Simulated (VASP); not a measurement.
# MgS (I-4m2) in VASP: further runs

Runs on MgS. Level: PBEsol. Tasks: single point, relaxation of the atoms.

Program: VASP 6.6.1. These are calculated values, not measurements. Logs are shortened: lines on timing, memory, paths and dates and some standing lists are left out, and cuts for length are marked.

## Step 1: The cell of the first run

It takes space group I-4m2 (No. 119, tetragonal). The conventional cell has a = 3.956 Å, b = 3.956 Å, c = 5.685 Å, α = 90.00°, β = 90.00°, γ = 90.00°. Within 3.2 Å of Mg (site symmetry -4m2) lie 4 S at 2.44 Å. S (site symmetry -4m2) has 4 Mg at 2.44 Å within 3.2 Å.

## Step 2: Single point, PBEsol (strained cell)

Contents of INCAR:

```
  ALGO = Normal
  EDIFF = 1E-6
  ENCUT = 600
  GGA = PS
  GGA_COMPAT = F
  ISIF = 2
  ISMEAR = 0
  LASPH = T
  LCHARG = T
  LELF = T
  LREAL = F
  LVHAR = T
  LWAVE = F
  NBANDS = 11
  NELM = 120
  PREC = Accurate
  SIGMA = 0.02
```

Contents of KPOINTS:

```
k-points
0
Gamma
  6 6 6
```

Contents of POSCAR:

```
MgS
1.0
    0.0000000000      2.7974445212      2.8426557458
    2.7974445212      0.0000000000      2.8426557458
    2.7974445212      2.7974445212      0.0000000000
Mg S
1 1
Direct
    0.0000000000      0.0000000000      0.0000000000
    0.2500000000      0.2500000000      0.2500000000
```

Potentials or basis: VASP PAW PBE potentials, release 64 (Mg, S).

Launch:

```sh
> cat potpaw_PBE.64/Mg/POTCAR potpaw_PBE.64/S/POTCAR > POTCAR
> mpirun -np 1 vasp_std > vasp.out
```

OUTCAR:

```text
EDIFF = 1E-6
   ENCUT = 600
   GGA = PS
   ISIF = 2
   ISMEAR = 0
   LASPH = T
   LREAL = F
   NELM = 120
   PREC = Accurate

 ion  position               nearest neighbor table
   1  0.000  0.000  0.000-   2 2.44   2 2.44   2 2.44   2 2.44
   2  0.250  0.250  0.250-   1 2.44   1 2.44   1 2.44   1 2.44

  LATTYP: Found a body centered tetragonal cell.
 ALAT       =     3.9561839819
 C/A-ratio  =     1.4370695391

  Lattice vectors:

 A1 = (  -2.7974445212,   0.0000000000,   2.8426557458)
 A2 = (   2.7974445212,   0.0000000000,   2.8426557458)
 A3 = (   0.0000000000,   2.7974445212,  -2.8426557458)

Analysis of symmetry for initial positions (statically):
=====================================================================
 Subroutine PRICEL returns:
 Original cell was already a primitive cell.

 Routine SETGRP: Setting up the symmetry group for a
 body centered tetragonal supercell.

 Subroutine GETGRP returns: Found  8 space group operations
 (whereof  8 operations were pure point group operations)
 out of a pool of 16 trial point group operations.

The static configuration has the point symmetry D_2d.

Analysis of symmetry for dynamics (positions and initial velocities):
=====================================================================
 Subroutine PRICEL returns:
 Original cell was already a primitive cell.

 Routine SETGRP: Setting up the symmetry group for a
 body centered tetragonal supercell.

 Subroutine GETGRP returns: Found  8 space group operations
 (whereof  8 operations were pure point group operations)
 out of a pool of 16 trial point group operations.

The dynamic configuration has the point symmetry D_2d.

 Subroutine INISYM returns: Found  8 space group operations
 (whereof  8 operations are pure point group operations),
 and found     1 'primitive' translations

----------------------------------------------------------------------------------------

                                     Primitive cell

  volume of cell :      44.4915

  direct lattice vectors                    reciprocal lattice vectors
     0.000000000  2.797444521  2.842655746    -0.178734554  0.178734554  0.175891858
     2.797444521  0.000000000  2.842655746     0.178734554 -0.178734554  0.175891858
     2.797444521  2.797444521  0.000000000     0.178734554  0.178734554 -0.175891858

  length of vectors
     3.988281276  3.988281276  3.956183982     0.307944845  0.307944845  0.307944845

  position of ions in fractional coordinates (direct lattice)
     0.000000000  0.000000000  0.000000000
     0.250000000  0.250000000  0.250000000

  ion indices of the primitive-cell ions
   primitive index   ion index
                 1           1
                 2           2

----------------------------------------------------------------------------------------

 KPOINTS: k-points

Automatic generation of k-mesh.
 Grid dimensions read from file:
 generate k-points for:    6    6    6

 Generating k-lattice:

  Cartesian coordinates                     Fractional coordinates (reciprocal lattice)
    -0.029789092  0.029789092  0.029315310     0.166666667 -0.000000000  0.000000000
     0.029789092 -0.029789092  0.029315310    -0.000000000  0.166666667  0.000000000
     0.029789092  0.029789092 -0.029315310     0.000000000  0.000000000  0.166666667

  Length of vectors
     0.051324141  0.051324141  0.051324141

  Shift w.r.t. Gamma in fractional coordinates (k-lattice)
     0.000000000  0.000000000  0.000000000

 Subroutine IBZKPT returns following result:
 ===========================================

 Found     30 irreducible k-points:

 Following reciprocal coordinates:
            Coordinates               Weight
  0.000000  0.000000  0.000000      1.000000
  0.166667  0.000000  0.000000      8.000000
  0.333333  0.000000  0.000000      8.000000
  0.500000  0.000000  0.000000      4.000000
  0.166667  0.166667  0.000000      2.000000
  0.333333  0.166667  0.000000      8.000000
[... 16 lines left out ...]
  0.333333  0.000000  0.333333      4.000000
  0.500000  0.000000  0.333333     16.000000
 [... further k-points ...]
   k-points           NKPTS =     30   k-points in BZ     NKDIM =     30   number of bands    NBANDS=     11
   number of dos      NEDOS =    301   number of ions     NIONS =      2
   total plane-waves  NPLWV =  32768
   dimension x,y,z NGX =    32 NGY =   32 NGZ =   32
   dimension x,y,z NGXF=    64 NGYF=   64 NGZF=   64
   ions per type =               1   1
   NGX,Y,Z   is equivalent  to a cutoff of  13.34, 13.34, 13.45 a.u.
   NGXF,Y,Z  is equivalent  to a cutoff of  26.68, 26.68, 26.89 a.u.
 SYSTEM =  unknown system
   PREC   = accura    normal or accurate (medium, high low for compatibility)
   ISTART =      0    job   : 0-new  1-cont  2-samecut
   ICHARG =      2    charge: 1-file 2-atom 10-const
   ISPIN  =      1    spin polarized calculation?
   LNONCOLLINEAR =      F non collinear calculations
   LSORBIT =      F    spin-orbit coupling
   LASPH  =      T    aspherical Exc in radial PAW
   ENCUT  =  600.0 eV  44.10 Ry    6.64 a.u.   7.97  7.97  7.90*2*pi/ulx,y,z
   NELM   =    120;   NELMIN=  2; NELMDL= -5     # of ELM steps
   EDIFF  = 0.1E-05   stopping-criterion for ELM
   LREAL  =      F    real-space projection
   EDIFFG = 0.1E-04   stopping-criterion for IOM
   NSW    =      0    number of steps for IOM
   IBRION =     -1    ionic relax: 0-MD 1-quasi-New 2-CG
   NFREE  =      0    steps in history (QN), initial steepest desc. (CG)
   ISIF   =      2    stress and relaxation
   ISYM   =      2    0-nonsym 1-usesym 2-fastsym
   POTIM  = 0.5000    time-step for ionic-motion
   TEBEG  =    0.0;   TEEND  =   0.0 temperature during run
   PSTRESS=    0.0 pullay stress
   NELECT =       8.0000    total number of electrons
   NUPDOWN=      -1.0000    fix difference up-down
   EMIN   =  10.00;   EMAX   =-10.00  energy-range for DOS
   EFERMI =   0.00;   METHOD = LEGACY
   ISMEAR =     0;   SIGMA  =   0.02  broadening in eV -4-tet -1-fermi 0-gaus
   EFERMI_NEDOS =   21; number of points for ismear=-14 and -15
   IALGO  =     38    algorithm
   IMIX   =      4    mixing-type and parameters
     AMIX     =   0.40;   BMIX     =  1.00
     AMIX_MAG =   1.60;   BMIX_MAG =  1.00
  volume/ion in A,a.u.               =      22.25       150.12
  Fermi-wavevector in a.u.,A,eV,Ry     =   0.924015  1.746135 11.616708  0.853804
  Thomas-Fermi vector in A             =   2.049715
   LORBIT       =      0    0 simple, 1 ext, 2 COOP (PROOUT), +10 PAW based schemes
   GGA     = PS    functional components
   LHFCALC =     F    Hartree Fock is set to
   AEXX    =    0.0000 exact exchange contribution
   IVDW    =     0    specifies the selected vdW correction
   LEPSILON=     F    determine dielectric tensor
   LRPA    =     F    only Hartree local field effects (RPA)
 non-spin polarized calculation
 Gauss-broadening in eV      SIGMA  =   0.02
  energy-cutoff  :      600.00
  volume of cell :       44.49
 maximum number of plane-waves:      1508
   NGX = 15   NGY = 15   NGZ = 15

 number of electron       7.9999999 magnetization

 Free energy of the ion-electron system (eV)
  ---------------------------------------------------
  ext. energy  EPLUGINS =         0.00000000
  ---------------------------------------------------
  free energy    TOTEN  =        -8.91554200 eV

  energy without entropy =       -8.91554200  energy(sigma->0) =       -8.91554200

 E-fermi :   1.2897     XC(G=0):  -8.6528

 val. band max:        1.1407955015   @ k =   0.0000   0.0000   0.0000
 cond. band min:       4.5171551588   @ k =   0.0000   0.0000   0.0000
 fundamental gap:      3.3763596573
 Fermi energy:         1.2896695147

 k-point     1 :       0.0000    0.0000    0.0000
  band No.  band energies     occupation
      1     -10.2093      2.00000
      2       1.0973      2.00000
      3       1.1408      2.00000
      4       1.1408      2.00000
      5       4.5172      0.00000
      6       9.0383      0.00000
      7       9.0549      0.00000
      8       9.0549      0.00000
      9      11.8085      0.00000
     10      12.0884      0.00000
     11      14.7282      0.00000

 k-point     2 :       0.1667    0.0000    0.0000
  band No.  band energies     occupation
      1     -10.0496      2.00000
      2       0.0117      2.00000
      3       1.0117      2.00000
      4       1.0556      2.00000
      5       5.5422      0.00000
      6       8.7951      0.00000
      7       9.2822      0.00000
      8       9.3281      0.00000
      9      11.2426      0.00000
     10      11.4147      0.00000
     11      13.8028      0.00000

 k-point     3 :       0.3333    0.0000    0.0000
  band No.  band energies     occupation
      1      -9.6907      2.00000
      2      -1.4931      2.00000
      3       0.8304      2.00000
      4       0.9012      2.00000
      5       6.2181      0.00000
      6       8.9145      0.00000
      7       9.0710      0.00000
      8       9.2647      0.00000
      9      12.3043      0.00000
     10      12.3324      0.00000
     11      13.1819      0.00000

 k-point     4 :       0.5000    0.0000    0.0000
  band No.  band energies     occupation
      1      -9.4852      2.00000
      2      -2.1258      2.00000
      3       0.7479      2.00000
      4       0.8308      2.00000
      5       6.1864      0.00000
      6       8.6207      0.00000
      7       8.7738      0.00000
      8       9.6434      0.00000
      9      13.9803      0.00000
     10      14.2866      0.00000
     11      14.4294      0.00000

 k-point     5 :       0.1667    0.1667    0.0000
  band No.  band energies     occupation
      1     -10.0012      2.00000
      2       0.0190      2.00000
      3       0.8388      2.00000
      4       0.8388      2.00000
      5       5.8503      0.00000
      6       8.2033      0.00000
      7       9.7185      0.00000
      8       9.8095      0.00000
      9       9.8095      0.00000
     10      12.5531      0.00000
     11      15.8752      0.00000
[... 211 lines left out ...]
 k-point    21 :      -0.1667    0.3333    0.1667
  band No.  band energies     occupation
      1      -9.4420      2.00000
      2      -1.4065      2.00000
      3      -0.2717      2.00000
      4       0.4219      2.00000
      5       6.6983      0.00000
      6       8.1667      0.00000
      7       8.6387      0.00000
      8      10.9679      0.00000
      9      11.7539      0.00000
     10      14.7994      0.00000
     11      15.6063      0.00000

 k-point    22 :      -0.3333    0.5000    0.1667
  band No.  band energies     occupation
      1      -9.2555      2.00000
      2      -1.5047      2.00000
      3      -0.4586      2.00000
      4      -0.1737      2.00000
      5       6.0044      0.00000
      6       8.0256      0.00000
      7      10.4737      0.00000
      8      10.5284      0.00000
      9      13.7275      0.00000
     10      14.9642      0.00000
     11      15.0358      0.00000

 k-point    23 :       0.3333    0.0000    0.3333
  band No.  band energies     occupation
      1      -9.5148      2.00000
      2      -1.2478      2.00000
      3       0.2587      2.00000
      4       0.2641      2.00000
      5       5.6198      0.00000
      6       7.1007      0.00000
      7      10.4940      0.00000
      8      11.4872      0.00000
      9      11.7117      0.00000
     10      13.7393      0.00000
     11      16.7555      0.00000

 k-point    24 :       0.5000    0.0000    0.3333
  band No.  band energies     occupation
      1      -9.3087      2.00000
      2      -1.5577      2.00000
      3      -0.3187      2.00000
      4       0.1893      2.00000
      5       5.5423      0.00000
      6       7.4317      0.00000
      7      10.6480      0.00000
      8      11.5108      0.00000
      9      12.9175      0.00000
     10      14.7408      0.00000
     11      15.7683      0.00000

 [... further k-points ...]

------------------------ aborting loop because EDIFF is reached ----------------------------------------

  FORCE on cell =-STRESS in cart. coord.  units (eV):
  Direction    XX          YY          ZZ          XY          YZ          ZX
  --------------------------------------------------------------------------------------
  -------------------------------------------------------------------------------------
  Total        0.2463255      0.2463255      0.1587995      0.0000000      0.0000000      0.0000000
  in kB        8.8703887      8.8703887      5.7185061      0.0000000      0.0000000      0.0000000
  external PRESSURE =       7.8197612 kB  Pullay stress =       0.0000000 kB

 VOLUME and BASIS-vectors are now :
 -----------------------------------------------------------------------------
  energy-cutoff  :      600.00
  volume of cell :       44.49
      direct lattice vectors                 reciprocal lattice vectors
     0.000000000  2.797444521  2.842655746    -0.178734554  0.178734554  0.175891858
     2.797444521  0.000000000  2.842655746     0.178734554 -0.178734554  0.175891858
     2.797444521  2.797444521  0.000000000     0.178734554  0.178734554 -0.175891858

 POSITION                                       TOTAL-FORCE (eV/Angst)
 -----------------------------------------------------------------------------------
      0.00000      0.00000      0.00000        -0.000000     -0.000000      0.000000
      1.39872      1.39872      1.42133         0.000000      0.000000      0.000000
 -----------------------------------------------------------------------------------
    total drift:                               -0.000000     -0.000000     -0.000000

  FREE ENERGIE OF THE ION-ELECTRON SYSTEM (eV)
  ---------------------------------------------------
  free  energy   TOTEN  =        -8.9155420038 eV

  energy  without entropy=       -8.9155420038  energy(sigma->0) =       -8.91554200
```

Wall time 14 s (1 thread of Intel Xeon 8481C, shared host); peak memory 0.18 GiB.

What came out:

- Free energy: -8.9155 eV
- Pressure: 0.8 GPa
- Band gap on the k mesh: 3.38 eV

Stress tensor (GPa, compression positive):
```
0.89 0.00 0.00
0.00 0.89 0.00
0.00 0.00 0.57
```

Caveat: the cell differs from its parent crystal (strained cell); the PAW data sets were made with another functional, which shifts forces and pressure a little.

## Step 3: Single point, PBEsol (strained cell)

Contents of INCAR:

```
SYSTEM = MgS
PREC = Accurate
ENCUT = 600
EDIFF = 1E-6
ISMEAR = 0
SIGMA = 0.02
LREAL = .FALSE.
LASPH = .TRUE.
NELM = 120
ALGO = Normal
ISIF = 2
LWAVE = .FALSE.
LCHARG = .FALSE.
GGA = PS
NBANDS = 11
GGA_COMPAT = .FALSE.
```

Contents of KPOINTS:

```
Automatic mesh
0
G
  6 6 6
  0 0 0
```

Contents of POSCAR:

```
MgS
1.0
    0.0000000000      2.7974445212      2.8545521872
    2.7974445212      0.0000000000      2.8545521872
    2.7974445212      2.7974445212      0.0000000000
Mg S
1 1
Direct
    0.0000000000      0.0000000000      0.0000000000
    0.2500000000      0.2500000000      0.2500000000
```

Potentials or basis: VASP PAW PBE potentials, release 64 (Mg, S).

Launch:

```sh
> cat potpaw_PBE.64/Mg/POTCAR potpaw_PBE.64/S/POTCAR > POTCAR
> mpirun -np 1 vasp_std > vasp.out
```

Wall time 13 s (1 thread of Intel Xeon 8481C, shared host); peak memory 0.18 GiB.

It converged, with:

* Free energy: -8.9160 eV
* Pressure: 0.5 GPa
* Band gap on the k mesh: 3.35 eV

Stress tensor (GPa, compression positive):
```
0.66 0.00 0.00
0.00 0.66 0.00
0.00 0.00 0.25
```

Levels at points of the mesh, in eV from the valence-band top:
```
           k point  band 1  band 2  band 3  band 4  band 5  band 6  band 7  band 8  band 9
(0.00, 0.00, 0.00)  -11.34   -0.06    0.00    0.00    3.35    7.88    7.90    7.90   10.62
(0.50, 0.00, 0.00)  -10.62   -3.26   -0.41   -0.30    5.02    7.45    7.64    8.48   12.80
(0.50, 0.50, 0.00)  -10.41   -2.98   -1.02   -1.02    3.71    5.64   11.00   12.33   12.33
(0.50, 0.00, 0.50)  -10.38   -2.88   -1.12   -1.11    3.66    5.50   11.23   12.03   12.44
```

Caveat: the cell differs from its parent crystal (strained cell); the PAW data sets were made with another functional, which shifts forces and pressure a little. A k mesh can miss the band edges.

[end of part 1 of 2]
